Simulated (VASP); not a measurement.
Set up this calculation in VASP 6.6.1, as the native input.

- Task: single point
- Functional: PBE
- Potentials or basis: VASP PAW PBE potentials, release 64 (Hf_pv, Si, B)
- Cutoff: 500 eV
- k mesh: 4 × 4 × 4
- Occupations: gaussian, width 0.2 eV
- Spin: no spin polarisation
- Dipole correction: no
- Further INCAR settings: ALGO = Normal; EDIFF = 1e-06; NBANDS = 24

The structure of HfSi2B4 lies in POSCAR:

```
HfSi2B4
1.0
    3.1886870691     -3.8324831232      0.0000000000
    3.1886870691      3.8324831232      0.0000000000
    0.0000000000      0.0000000000      6.0330001306
Hf Si B
1 2 4
Direct
    0.0000000000      0.0000000000      0.5000000000
    0.7029082127      0.7029082127      0.0000000000
    0.2970917873      0.2970917873      0.0000000000
    0.0000000000      0.0000000000      0.8667386987
    0.0000000000      0.0000000000      0.1332613013
    0.0000000000      0.5000000000      0.0000000000
    0.5000000000      0.0000000000      0.0000000000
```

The cell was generated, and may not be a known phase.

The input as run:

INCAR

```
ALGO = Normal
EDIFF = 1E-6
ENCUT = 500
GGA = PE
GGA_COMPAT = False
ISIF = 2
ISMEAR = 0
LASPH = True
LCHARG = False
LREAL = False
LWAVE = False
NBANDS = 24
NELM = 120
PREC = Accurate
SIGMA = 0.2
```

KPOINTS

```
k-points
0
Gamma
  4 4 4
```

Potentials or basis: VASP PAW PBE potentials, release 64 (Hf_pv, Si, B).

The run is started by

```bash
$ cat potpaw_PBE.64/Hf_pv/POTCAR potpaw_PBE.64/Si/POTCAR potpaw_PBE.64/B/POTCAR > POTCAR
$ mpirun -np 1 vasp_std > vasp.out
```

It gave:

```
Pressure               : -0.1 GPa
Largest force          : 0.041 eV/Å
Band gap on the k mesh : zero (bands 15 and 16 overlap by 1.04 eV)
```

Caveat: spin-orbit coupling is left out, which moves the levels of the heavy elements.

Run time: 52 s on 1 thread of Intel Xeon 8481C, with other jobs on the host, peak memory 0.27 GiB.
